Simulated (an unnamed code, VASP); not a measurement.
GaF: VASP beside the unnamed code

```xyz
2
Lattice="2.9443 0.0000 0.0000 0.0000 2.9443 0.0000 0.0000 0.0000 3.9929" Properties=species:S:1:pos:R:3 pbc="T T T"
Ga    0.0000    0.0000    0.0000
F     1.4721    1.4721    1.9965
```

Change from the starting cell: volume scaled by 1.06.

Alike in both runs: task single point; functional PBE; k mesh 9 × 9 × 7; occupations fermi-dirac, width 0.05 eV; no spin polarisation.

```csv
,VASP,unnamed code
version,VASP 6.6.1,unnamed code
potentials or method,"VASP PAW PBE potentials, release 64 (Ga_d, F), cutoff 600 eV","all-electron LAPW, scalar-relativistic"
```

VASP gave:

* gap on the k mesh at the Fermi level (eV): 0.54
* least direct gap on the mesh (eV): 1.51
* pressure (GPa): -5.5
* traceless stress, the component that is largest in VASP (GPa): -10.32

Task: What did the unnamed code give for the same quantities?

Result: gap on the k mesh at the Fermi level (eV): 0.54; least direct gap on the mesh (eV): 1.51; pressure (GPa): -5.2; traceless stress, the component that is largest in VASP (GPa): -10.30.

The unnamed code ran all-electron here, and VASP with PAW potentials.

Run times:

- unnamed code: 24 s of wall time on 1 thread of an Intel Xeon at 2.5 GHz (Skylake/Cascade Lake), started by `dft run input.yaml --threads 1 --pin off --max-ram 3072MiB --backend cpu --events-out ev --progress --plain --runs-dir out`.

Each run was timed once on a shared host, so it is rough. A time includes anything else that the run computed. The unnamed code was a development build. These times show the scale of the cost.
